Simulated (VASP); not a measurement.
# Re (Fm-3m) in VASP: single point with LDA

Aim: the single point of Re with LDA.

Everything below comes from runs of VASP 6.6.1. Logs are shortened: lines on timing, memory, paths and dates and some standing lists are left out, and cuts for length are marked.

**1. The cell of the first run**

It takes space group Fm-3m (No. 225, cubic). The conventional cell has a = 3.950 Å, b = 3.950 Å, c = 3.950 Å, α = 90.00°, β = 90.00°, γ = 90.00°. Re (site symmetry m-3m) has 12 Re at 2.79 Å within 3.7 Å.

This isn't the form of Re at room conditions, which is hcp.

**2. Single point, LDA**

INCAR reads:

```
PREC = Accurate
ENCUT = 600
EDIFF = 1E-6
ISMEAR = -1
SIGMA = 0.1
LREAL = F
LASPH = T
NELM = 120
ALGO = Normal
ISIF = 2
LWAVE = F
LCHARG = F
GGA = CA
NBANDS = 10
GGA_COMPAT = F
```

KPOINTS reads:

```
regular mesh
0
Gamma
  18 18 18
```

POSCAR reads:

```
Re
1.0
    0.0000000000      1.9750000000      1.9750000000
    1.9750000000      0.0000000000      1.9750000000
    1.9750000000      1.9750000000      0.0000000000
Re
1
Direct
    0.0000000000      0.0000000000      0.0000000000
```

Potentials or basis: VASP PAW LDA potentials, release 64 (Re).

Started as:

```console
cat potpaw_LDA.64/Re/POTCAR > POTCAR
mpirun -np 1 vasp_std > vasp.out
```

OUTCAR:

```text
PREC = Accurate
   ENCUT = 600
   EDIFF = 1E-6
   ISMEAR = -1
   LREAL = F
   LASPH = T
   NELM = 120
   ISIF = 2
   GGA = CA

 ion  position               nearest neighbor table
   1  0.000  0.000  0.000-

  LATTYP: Found a face centered cubic cell.
 ALAT       =     3.9500000000

  Lattice vectors:

 A1 = (   0.0000000000,   1.9750000000,   1.9750000000)
 A2 = (   1.9750000000,   0.0000000000,   1.9750000000)
 A3 = (   1.9750000000,   1.9750000000,   0.0000000000)

Analysis of symmetry for initial positions (statically):
=====================================================================
 Subroutine PRICEL returns:
 Original cell was already a primitive cell.

 Routine SETGRP: Setting up the symmetry group for a
 face centered cubic supercell.

 Subroutine GETGRP returns: Found 48 space group operations
 (whereof 48 operations were pure point group operations)
 out of a pool of 48 trial point group operations.

The static configuration has the point symmetry O_h .

Analysis of symmetry for dynamics (positions and initial velocities):
=====================================================================
 Subroutine PRICEL returns:
 Original cell was already a primitive cell.

 Routine SETGRP: Setting up the symmetry group for a
 face centered cubic supercell.

 Subroutine GETGRP returns: Found 48 space group operations
 (whereof 48 operations were pure point group operations)
 out of a pool of 48 trial point group operations.

The dynamic configuration has the point symmetry O_h .

 Subroutine INISYM returns: Found 48 space group operations
 (whereof 48 operations are pure point group operations),
 and found     1 'primitive' translations

----------------------------------------------------------------------------------------

                                     Primitive cell

  volume of cell :      15.4075

  direct lattice vectors                    reciprocal lattice vectors
     0.000000000  1.975000000  1.975000000    -0.253164557  0.253164557  0.253164557
     1.975000000  0.000000000  1.975000000     0.253164557 -0.253164557  0.253164557
     1.975000000  1.975000000  0.000000000     0.253164557  0.253164557 -0.253164557

  length of vectors
     2.793071786  2.793071786  2.793071786     0.438493875  0.438493875  0.438493875

  position of ions in fractional coordinates (direct lattice)
     0.000000000  0.000000000  0.000000000

  ion indices of the primitive-cell ions
   primitive index   ion index
                 1           1

----------------------------------------------------------------------------------------

 KPOINTS: regular mesh

Automatic generation of k-mesh.
 Grid dimensions read from file:
 generate k-points for:   18   18   18

 Generating k-lattice:

  Cartesian coordinates                     Fractional coordinates (reciprocal lattice)
    -0.014064698  0.014064698  0.014064698     0.055555556  0.000000000  0.000000000
     0.014064698 -0.014064698  0.014064698     0.000000000  0.055555556  0.000000000
     0.014064698  0.014064698 -0.014064698     0.000000000  0.000000000  0.055555556

  Length of vectors
     0.024360771  0.024360771  0.024360771

  Shift w.r.t. Gamma in fractional coordinates (k-lattice)
     0.000000000  0.000000000  0.000000000

 Subroutine IBZKPT returns following result:
 ===========================================

 Found    195 irreducible k-points:

 Following reciprocal coordinates:
            Coordinates               Weight
  0.000000  0.000000  0.000000      1.000000
  0.055556  0.000000  0.000000      8.000000
  0.111111  0.000000  0.000000      8.000000
  0.166667  0.000000  0.000000      8.000000
  0.222222  0.000000  0.000000      8.000000
  0.277778  0.000000  0.000000      8.000000
[... 16 lines left out ...]
 -0.277778  0.055556  0.000000     24.000000
 -0.222222  0.055556  0.000000     24.000000
 [... further k-points ...]
   k-points           NKPTS =    195   k-points in BZ     NKDIM =    195   number of bands    NBANDS=     10
   number of dos      NEDOS =    301   number of ions     NIONS =      1
   total plane-waves  NPLWV =  13824
   dimension x,y,z NGX =    24 NGY =   24 NGZ =   24
   dimension x,y,z NGXF=    48 NGYF=   48 NGZF=   48
   ions per type =               1
   NGX,Y,Z   is equivalent  to a cutoff of  14.28, 14.28, 14.28 a.u.
   NGXF,Y,Z  is equivalent  to a cutoff of  28.57, 28.57, 28.57 a.u.
 SYSTEM =  unknown system
   PREC   = accura    normal or accurate (medium, high low for compatibility)
   ISTART =      0    job   : 0-new  1-cont  2-samecut
   ICHARG =      2    charge: 1-file 2-atom 10-const
   ISPIN  =      1    spin polarized calculation?
   LNONCOLLINEAR =      F non collinear calculations
   LSORBIT =      F    spin-orbit coupling
   LASPH  =      T    aspherical Exc in radial PAW
   ENCUT  =  600.0 eV  44.10 Ry    6.64 a.u.   5.58  5.58  5.58*2*pi/ulx,y,z
   NELM   =    120;   NELMIN=  2; NELMDL= -5     # of ELM steps
   EDIFF  = 0.1E-05   stopping-criterion for ELM
   LREAL  =      F    real-space projection
   EDIFFG = 0.1E-04   stopping-criterion for IOM
   NSW    =      0    number of steps for IOM
   IBRION =     -1    ionic relax: 0-MD 1-quasi-New 2-CG
   NFREE  =      0    steps in history (QN), initial steepest desc. (CG)
   ISIF   =      2    stress and relaxation
   ISYM   =      2    0-nonsym 1-usesym 2-fastsym
   POTIM  = 0.5000    time-step for ionic-motion
   TEBEG  =    0.0;   TEEND  =   0.0 temperature during run
   PSTRESS=    0.0 pullay stress
   NELECT =       7.0000    total number of electrons
   NUPDOWN=      -1.0000    fix difference up-down
   EMIN   =  10.00;   EMAX   =-10.00  energy-range for DOS
   EFERMI =   0.00;   METHOD = LEGACY
   ISMEAR =    -1;   SIGMA  =   0.10  broadening in eV -4-tet -1-fermi 0-gaus
   EFERMI_NEDOS =   21; number of points for ismear=-14 and -15
   IALGO  =     38    algorithm
   IMIX   =      4    mixing-type and parameters
     AMIX     =   0.40;   BMIX     =  1.00
     AMIX_MAG =   1.60;   BMIX_MAG =  1.00
  volume/ion in A,a.u.               =      15.41       103.97
  Fermi-wavevector in a.u.,A,eV,Ry     =   1.258531  2.378278 21.550255  1.583899
  Thomas-Fermi vector in A             =   2.392135
   LORBIT       =      0    0 simple, 1 ext, 2 COOP (PROOUT), +10 PAW based schemes
   GGA     = CA    functional components
   LHFCALC =     F    Hartree Fock is set to
   AEXX    =    0.0000 exact exchange contribution
   IVDW    =     0    specifies the selected vdW correction
   LEPSILON=     F    determine dielectric tensor
   LRPA    =     F    only Hartree local field effects (RPA)
 non-spin polarized calculation
  energy-cutoff  :      600.00
  volume of cell :       15.41
 maximum number of plane-waves:       532
   NGX = 11   NGY = 11   NGZ = 11

 number of electron       7.0000000 magnetization

 Free energy of the ion-electron system (eV)
  ---------------------------------------------------
  ext. energy  EPLUGINS =         0.00000000
  ---------------------------------------------------
  free energy    TOTEN  =       -13.63485774 eV

  energy without entropy =      -13.60297462  energy(sigma->0) =      -13.61891618

 E-fermi :   7.5209     XC(G=0): -13.5954

 val. band max:        7.5111496602   @ k =  -0.3889   0.4444   0.0556
 cond. band min:       7.5490351532   @ k =  -0.1111   0.1667   0.0556
 fundamental gap:      0.0378854930
 Fermi energy:         7.5208548784

 k-point     1 :       0.0000    0.0000    0.0000
  band No.  band energies     occupation
      1      -2.2009      2.00000
      2       5.7231      2.00000
      3       5.7231      2.00000
      4       5.7231      2.00000
      5       8.6797      0.00002
      6       8.6797      0.00002
      7      21.4703      0.00000
      8      26.8167      0.00000
      9      26.8167      0.00000
     10      26.8167      0.00000

 k-point     2 :       0.0556    0.0000    0.0000
  band No.  band energies     occupation
      1      -2.0639      2.00000
      2       5.6321      2.00000
      3       5.7873      2.00000
      4       5.7873      2.00000
      5       8.6293      0.00003
      6       8.6293      0.00003
      7      21.7345      0.00000
      8      26.1020      0.00000
      9      27.0643      0.00000
     10      27.0643      0.00000

 k-point     3 :       0.1111    0.0000    0.0000
  band No.  band energies     occupation
      1      -1.6672      2.00000
      2       5.3971      2.00000
      3       5.9546      2.00000
      4       5.9546      2.00000
      5       8.5177      0.00009
      6       8.5177      0.00009
      7      22.4531      0.00000
      8      24.7782      0.00000
      9      27.7840      0.00000
     10      27.7840      0.00000

 k-point     4 :       0.1667    0.0000    0.0000
  band No.  band energies     occupation
      1      -1.0585      2.00000
      2       5.1195      2.00000
      3       6.1382      2.00000
      4       6.1382      2.00000
      5       8.4649      0.00016
      6       8.4649      0.00016
      7      22.9654      0.00000
      8      23.9424      0.00000
      9      28.9130      0.00000
     10      28.9130      0.00000
[... 222 lines left out ...]
 k-point    22 :      -0.3333    0.0556    0.0000
  band No.  band energies     occupation
      1       0.9855      2.00000
      2       5.7107      2.00000
      3       5.7450      2.00000
      4       5.9027      2.00000
      5       9.5674      0.00000
      6      10.5478      0.00000
      7      19.3152      0.00000
      8      22.9566      0.00000
      9      28.4299      0.00000
     10      30.3938      0.00000

 k-point    23 :      -0.2778    0.0556    0.0000
  band No.  band energies     occupation
      1       0.6347      2.00000
      2       5.0547      2.00000
      3       5.9716      2.00000
      4       6.1154      2.00000
      5       8.8509      0.00000
      6       9.8749      0.00000
      7      20.5344      0.00000
      8      24.3112      0.00000
      9      29.5565      0.00000
     10      30.8475      0.00000

 k-point    24 :      -0.2222    0.0556    0.0000
  band No.  band energies     occupation
      1       0.0189      2.00000
      2       4.8292      2.00000
      3       6.1576      2.00000
      4       6.2829      1.99999
      5       8.2983      0.00084
      6       9.2750      0.00000
      7      21.6993      0.00000
      8      24.9262      0.00000
      9      29.4974      0.00000
     10      30.6466      0.00000

 [... further k-points ...]

------------------------ aborting loop because EDIFF is reached ----------------------------------------

  FORCE on cell =-STRESS in cart. coord.  units (eV):
  Direction    XX          YY          ZZ          XY          YZ          ZX
  --------------------------------------------------------------------------------------
  -------------------------------------------------------------------------------------
  Total       -2.1918098     -2.1918098     -2.1918098     -0.0000000      0.0000000     -0.0000000
  in kB     -227.9198473   -227.9198473   -227.9198473     -0.0000000      0.0000000     -0.0000000
  external PRESSURE =    -227.9198473 kB  Pullay stress =       0.0000000 kB

 VOLUME and BASIS-vectors are now :
 -----------------------------------------------------------------------------
  energy-cutoff  :      600.00
  volume of cell :       15.41
      direct lattice vectors                 reciprocal lattice vectors
     0.000000000  1.975000000  1.975000000    -0.253164557  0.253164557  0.253164557
     1.975000000  0.000000000  1.975000000     0.253164557 -0.253164557  0.253164557
     1.975000000  1.975000000  0.000000000     0.253164557  0.253164557 -0.253164557

 POSITION                                       TOTAL-FORCE (eV/Angst)
 -----------------------------------------------------------------------------------
      0.00000      0.00000      0.00000        -0.000000      0.000000      0.000000
 -----------------------------------------------------------------------------------
    total drift:                               -0.000000      0.000000     -0.000000

  FREE ENERGIE OF THE ION-ELECTRON SYSTEM (eV)
  ---------------------------------------------------
  free  energy   TOTEN  =       -13.6348577445 eV

  energy  without entropy=      -13.6029746232  energy(sigma->0) =      -13.61891618
```

Wall time 20 s (1 thread of Intel Xeon (Emerald Rapids), shared host); peak memory 0.16 GiB.

Results:

```
Free energy            : -13.6349 eV
Pressure               : -22.8 GPa
Band gap on the k mesh : zero (an odd number of electrons rules out a gap without spin polarisation)
```

Caveat: the cell stands under tension; spin-orbit coupling is left out, which moves the levels of the heavy elements.

The gap in the log of VASP goes by the Fermi energy; the results here count the filled bands.